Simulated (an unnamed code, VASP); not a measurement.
**Bi2Te3 in VASP and in the unnamed code**

INCAR

```
PREC = Accurate
ENCUT = 520
EDIFF = 1E-7
ISMEAR = -1
SIGMA = 0.08
LREAL = F
LASPH = T
NELM = 80
ALGO = Normal
ISIF = 2
LWAVE = F
LCHARG = T
GGA = CA
LELF = T
LVHAR = T
NBANDS = 32
```

File KPOINTS:

```
regular mesh
0
Gamma
  8 8 8
```

POSCAR

```
Bi2Te3
1.0
    2.2158385213      1.2793149667      9.9797156580
   -2.2158385213      1.2793149667      9.9797156580
    0.0000000000     -2.5586299335      9.9797156580
Bi Te
2 3
Direct
    0.8120000000      0.8120000000      0.8120000000
    0.4020000000      0.4020000000      0.4020000000
    0.6110000000      0.6110000000      0.6110000000
    0.2000000000      0.2000000000      0.2000000000
    0.0000000000      0.0000000000      0.0000000000
```

Input for the unnamed code:

```yaml
crystal:
  lattice:
    - [2.2158385213, 1.2793149667, 9.979715658]
    - [-2.2158385213, 1.2793149667, 9.979715658]
    - [0.0, -2.5586299335, 9.979715658]
  atoms:
    - { symbol: Bi, position: [0.812, 0.812, 0.812] }
    - { symbol: Bi, position: [0.402, 0.402, 0.402] }
    - { symbol: Te, position: [0.611, 0.611, 0.611] }
    - { symbol: Te, position: [0.2, 0.2, 0.2] }
    - { symbol: Te, position: [0.0, 0.0, 0.0] }
kpoints:
  mp_grid: { grid: [8, 8, 8] }
  band_path:
    path:
      - [0.0, 0.0, 0.0]
      - [0.5, 0.5, 0.5]
      - [0.8223779553, 0.1776220447, 0.5]
      - [0.5, -0.1776220447, 0.1776220447]
      - [0.5, 0.0, 0.0]
      - [0.0, 0.0, 0.0]
      - [0.3388110223, -0.3388110223, 0.0]
      - [0.6611889777, 0.0, 0.3388110223]
      - [0.5, 0.0, 0.5]
    npoints: 5
scf:
  occupations: { method: fermi_dirac, width: 0.08 }
hamiltonian:
  xc: lda
  pseudopotentials: { kind: all_electron, lapw: { basis_error: 0.001 } }
output:
  forces: true
  stress: true
  eigenvalues: true
```

Change from the starting cell: volume scaled by 1.01.

Alike in both runs: task single point; functional LDA; k mesh 8 × 8 × 8; occupations fermi-dirac, width 0.08 eV; no spin polarisation.

|  | VASP | unnamed code |
| --- | --- | --- |
| version | VASP 6.6.1 | unnamed code |
| potentials or method | VASP PAW LDA potentials, release 64 (Bi_d, Te), cutoff 520 eV | all-electron LAPW, scalar-relativistic |

The unnamed code gave:

- pressure (GPa): -2.3
- traceless stress, the component that is largest in VASP (GPa): -0.74
- rms of the force components (eV/Å): 0.418

Task: Which values does VASP return?

Result: Pressure (GPa): -2.3; traceless stress, the component that is largest in VASP (GPa): -0.74; rms of the force components (eV/Å): 0.427.

LDA's correlation is that of Perdew and Zunger in VASP and of Perdew and Wang (1992) in the unnamed code. Atom by atom the forces differ by 0.010 eV/Å (rms over components). The unnamed code ran all-electron here, and VASP with PAW potentials.

Spin-orbit coupling is off throughout.

How long it took:

|  | VASP | unnamed code |
| --- | --- | --- |
| wall time | not given | 188 s |
| run on | 1 core | 2 threads |
| processor | Intel Xeon 6975P-C (Granite Rapids) | Arm Neoverse V1 |
| launch command | `mpirun -np 1 vasp_std > vasp.out` | `dft run input.yaml --threads 2 --pin off --max-ram 8192MiB --backend cpu --events-out ev --progress --plain --runs-dir out` |

Each time is that of a single run on a shared host, so it is rough. A time includes anything else that the run computed. The unnamed code was a development build. These times show the scale of the cost.
